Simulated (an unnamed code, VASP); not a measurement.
# One calculation of TaS2, two programs

INCAR

```
SYSTEM = TaS2
  ALGO = Normal
  DIPOL = 0.5 0.5 0.365
  EDIFF = 1E-6
  ENCUT = 400
  GGA = CA
  GGA_COMPAT = .False.
  IDIPOL = 3
  ISIF = 2
  ISMEAR = 0
  LASPH = .True.
  LCHARG = .False.
  LDIPOL = .True.
  LREAL = .False.
  LWAVE = .False.
  NBANDS = 18
  NELM = 120
  NELMDL = -8
  PREC = Accurate
  SIGMA = 0.04
```

File KPOINTS:

```
k-points
0
Gamma
  12 12 1
  0 0 0
```

Contents of POSCAR:

```
TaS2
1.0
    3.2669198320      0.0000000000      0.0000000000
   -1.6334599160      2.8292355667      0.0000000000
    0.0000000000      0.0000000000     25.7200000000
S Ta
2 1
Direct
    0.6666666667      0.3333333333      0.3045687960
    0.6666666667      0.3333333333      0.4251905883
    0.3333333333      0.6666666667      0.3648716906
```

Input for the unnamed code:

```yaml
crystal:
  lattice:
    - [3.266919832, 0.0, 0.0]
    - [-1.633459916, 2.8292355667, 0.0]
    - [0.0, 0.0, 25.72]
  atoms:
    - { symbol: S, position: [0.6666666667, 0.3333333333, 0.304568796] }
    - { symbol: Ta, position: [0.3333333333, 0.6666666667, 0.3648716906] }
    - { symbol: S, position: [0.6666666667, 0.3333333333, 0.4251905883] }
basis:
  ecutwfc: 420
kpoints:
  mp_grid: { grid: [12, 12, 1] }
hamiltonian:
  xc: lda
  pseudopotentials: { kind: paw, paw: { folder: soft_1 } }
scf:
  occupations: { method: gaussian, width: 0.04 }
  n_extra_bands: 7
  max_iter: 160
output:
  forces: true
  eigenvalues: true
efield:
  axis: 3
  dipole_correction: true
```

Alike in both runs: task single point; functional LDA; k mesh 12 × 12 × 1; occupations gaussian, width 0.04 eV; no spin polarisation.

|  | VASP | unnamed code |
| --- | --- | --- |
| version | VASP 6.6.1 | unnamed code |
| potentials or method | VASP PAW LDA potentials, release 64 (S, Ta_pv), cutoff 400 eV | scalar-relativistic, plane waves, PAW |
| valence electrons in the cell | 23 | 25 |

```csv
,VASP,unnamed code,unnamed code less VASP
gap on the k mesh at the Fermi level (eV),none,none,-
rms of the force components (eV/Å),0.027,0.008,-0.0193
```

The unnamed code warns that its potentials were made for another functional, while VASP's fit it. LDA's correlation is that of Perdew and Zunger in VASP and of Perdew and Wang (1992) in the unnamed code. A gap of «none» marks a metal or a gap that the smearing closes. VASP's potentials hold 23 valence electrons a cell and the unnamed code's 25, so a difference there can come from the potentials and not from the codes.

Neither program's run includes spin-orbit coupling.

Cost of the runs:

|  | unnamed code | VASP |
| --- | --- | --- |
| wall time | 3.8 s | not given |
| run on | 2 threads | 1 core |
| processor | Arm Neoverse V1 | AMD EPYC 7R13 |
| launch command | `dft run input.yaml --threads 2 --pin off --max-ram 5120MiB --backend cpu --events-out ev --progress --plain --runs-dir out` | `mpirun -np 1 vasp_std > vasp.out` |

Each time is that of a single run on a shared host, so it is rough. A time includes anything else that the run computed. The unnamed code was a development build.
